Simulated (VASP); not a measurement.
Wanted: the native input for a VASP 6.6.1 run.

| Quantity | Value |
| --- | --- |
| Task | single point |
| Functional | PBE |
| Dispersion | D4 |
| Potentials or basis | VASP PAW PBE potentials, release 64 (S, Ta_pv) |
| Cutoff | 400 eV |
| k mesh | 12 × 12 × 1 |
| Occupations | gaussian, width 0.04 eV |
| Spin | no spin polarisation |
| Dipole correction | yes |
| Further INCAR settings | ALGO = Normal; EDIFF = 1e-06; NBANDS = 18; NELMDL = -8 |

The structure of TaS2 lies in POSCAR:

```
TaS2
1.0
    3.3063608228      0.0000000000      0.0000000000
   -1.6531804114      2.8633924666      0.0000000000
    0.0000000000      0.0000000000     25.9200000000
S Ta
2 1
Direct
    0.6666666667      0.3333333333      0.2960739197
    0.6666666667      0.3333333333      0.4170823701
    0.3333333333      0.6666666667      0.3565762189
```

One way to write it, as run:

INCAR

```
SYSTEM = TaS2
PREC = Accurate
ENCUT = 400
EDIFF = 1E-6
ISMEAR = 0
SIGMA = 0.04
LREAL = .False.
LASPH = .True.
NELM = 120
ALGO = Normal
ISIF = 2
LWAVE = .False.
LCHARG = .False.
LDIPOL = .True.
IDIPOL = 3
DIPOL = 0.5 0.5 0.357
GGA = PE
IVDW = 13
NBANDS = 18
GGA_COMPAT = .False.
NELMDL = -8
```

KPOINTS

```
Automatic mesh
0
Gamma
  12 12 1
  0 0 0
```

Potentials or basis: VASP PAW PBE potentials, release 64 (S, Ta_pv).

Launch:

```sh
$ cat potpaw_PBE.64/S/POTCAR potpaw_PBE.64/Ta_pv/POTCAR > POTCAR
$ mpirun -np 1 vasp_std > vasp.out
```

It gave:

The largest force is 0.014 eV/Å, the band gap on the k mesh is zero (an odd number of electrons rules out a gap without spin polarisation) and the dispersion energy per atom is -0.243 eV.

Caveat: spin-orbit coupling is left out, which moves the levels of the heavy elements; an odd number of electrons without spin polarisation forces a metal; a magnetic or distorted state may lie lower.

Wall time 120 s on 1 thread of Intel Xeon 8481C, on a shared host, peak memory 0.32 GiB.
